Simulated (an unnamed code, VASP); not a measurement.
# Sc3Si2: VASP beside the unnamed code

```
CELL_PARAMETERS angstrom
3.36796 1.94449 6.00741
-3.36796 1.94449 6.00741
0.00000 -3.88899 6.00741
ATOMIC_POSITIONS crystal
Sc 0.55711 0.94289 0.25000
Sc 0.25000 0.55711 0.94289
Sc 0.94289 0.25000 0.55711
Sc 0.44289 0.05711 0.75000
Sc 0.75000 0.44289 0.05711
Sc 0.05711 0.75000 0.44289
Si 0.34610 0.34610 0.34610
Si 0.15390 0.15390 0.15390
Si 0.65390 0.65390 0.65390
Si 0.84610 0.84610 0.84610
```

Alike in both runs: functional PBE; k mesh 6 × 6 × 6; occupations gaussian, width 0.1 eV; no spin polarisation.

The unnamed code relaxed the structure, and its values are those at the end. VASP's run is a single point on that final structure, the one shown.

```csv
,VASP,unnamed code
version,VASP 6.6.1,unnamed code
potentials or method,"VASP PAW PBE potentials, release 64 (Sc_sv, Si)","scalar-relativistic, plane waves, PAW"
plane-wave cutoff (eV),500,420
valence electrons in the cell,82,82
```

VASP gave:

```
gap on the k mesh at the Fermi level (eV) : none
pressure (GPa)                            : 0.1
```

Question: What did the unnamed code give for the same quantities?

Answer: gap on the k mesh at the Fermi level (eV): none; pressure (GPa): 0.0.

A gap of «none» marks a metal or a gap that the smearing closes.

Run times:

- unnamed code: 149 s of wall time on 1 thread of an Arm Neoverse V1, started by `dft run input.yaml --threads 1 --pin off --max-ram 2560MiB --backend cpu --events-out ev --progress --plain --runs-dir out`.

Each time is that of a single run on a host shared with other jobs, which can slow it. The unnamed code's time covers its whole relaxation, of 5 steps. The unnamed code was a development build. These times show the scale of the cost.
